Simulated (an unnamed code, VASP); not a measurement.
This is a calculation of InAs for the unnamed code.

File input.yaml:

```yaml
crystal:
  lattice:
    - [0.0, 3.0577150807, 3.0577150807]
    - [3.0577150807, 0.0, 3.0577150807]
    - [3.0577150807, 3.0577150807, 0.0]
  atoms:
    - { symbol: In, position: [0.0, 0.0, 0.0] }
    - { symbol: As, position: [0.75, 0.75, 0.75] }
hamiltonian:
  xc: r2scan50
  pseudopotentials: { kind: paw }
kpoints:
  mp_grid: { grid: [4, 4, 4] }
scf:
  occupations: { method: fermi_dirac, width: 0.05 }
output:
  forces: true
  stress: true
  eigenvalues: true
```

Potentials or basis: unnamed-code PAW.

The run is started by

```sh
$ dft run input.yaml --threads 2 --pin off --max-ram 5632MiB --backend cpu --events-out ev --progress --plain --runs-dir out
```

Problem. Translate it to VASP 6.6.1. Potentials there: VASP PAW PBE potentials, release 64 (In_d, As_d).

Solution. As run (the cutoff follows the program's own potentials):

POSCAR

```
InAs
1.0
    0.0000000000      3.0577150807      3.0577150807
    3.0577150807      0.0000000000      3.0577150807
    3.0577150807      3.0577150807      0.0000000000
In As
1 1
Direct
    0.0000000000      0.0000000000      0.0000000000
    0.7500000000      0.7500000000      0.7500000000
```

File INCAR.step1:

```
SYSTEM = InAs
  ALGO = Normal
  EDIFF = 1E-5
  ENCUT = 440
  GGA = PE
  GGA_COMPAT = .FALSE.
  ISIF = 2
  ISMEAR = -1
  LASPH = .TRUE.
  LREAL = .FALSE.
  LWAVE = .TRUE.
  NBANDS = 21
  NELM = 120
  PREC = Accurate
  SIGMA = 0.05
```

Contents of INCAR.step2:

```
SYSTEM = InAs
  AEXX = 0.5
  ALGO = Normal
  EDIFF = 1E-6
  ENCUT = 440
  GGA_COMPAT = .FALSE.
  ISIF = 2
  ISMEAR = -1
  ISTART = 1
  LASPH = .TRUE.
  LCHARG = .TRUE.
  LELF = .TRUE.
  LHFCALC = .TRUE.
  LMIXTAU = .TRUE.
  LREAL = .FALSE.
  LVHAR = .TRUE.
  LWAVE = .FALSE.
  METAGGA = R2SCAN
  NBANDS = 21
  NELM = 120
  PREC = Accurate
  PRECFOCK = Normal
  SIGMA = 0.05
```

KPOINTS

```
k-points
0
G
  4 4 4
  0 0 0
```

Potentials or basis: VASP PAW PBE potentials, release 64 (In_d, As_d).

The run is started by

```bash
$ cat potpaw_PBE.64/In_d/POTCAR potpaw_PBE.64/As_d/POTCAR > POTCAR
$ cp INCAR.step1 INCAR
$ mpirun -np 1 vasp_std > vasp.out
$ cp INCAR.step2 INCAR
$ mpirun -np 1 vasp_std > vasp.out
```

Both were run:

|  | VASP | unnamed code | unnamed code less VASP |
| --- | --- | --- | --- |
| gap on the k mesh at the Fermi level (eV) | 2.61 | 2.52 | -0.085 |
| least direct gap on the mesh (eV) | 2.61 | 2.52 | -0.085 |

VASP's potentials were made for PBE, not for r2SCAN50.

The k mesh is coarse, so the values compare programs but aren't converged.

Cost of the runs:

- unnamed code: 20 s of wall time on 2 threads of an Arm Neoverse V2, started by `dft run input.yaml --threads 2 --pin off --max-ram 5632MiB --backend cpu --events-out ev --progress --plain --runs-dir out`.

Each time is that of a single run on a host shared with other jobs, which can slow it. A time includes anything else that the run computed. The unnamed code was a development build.
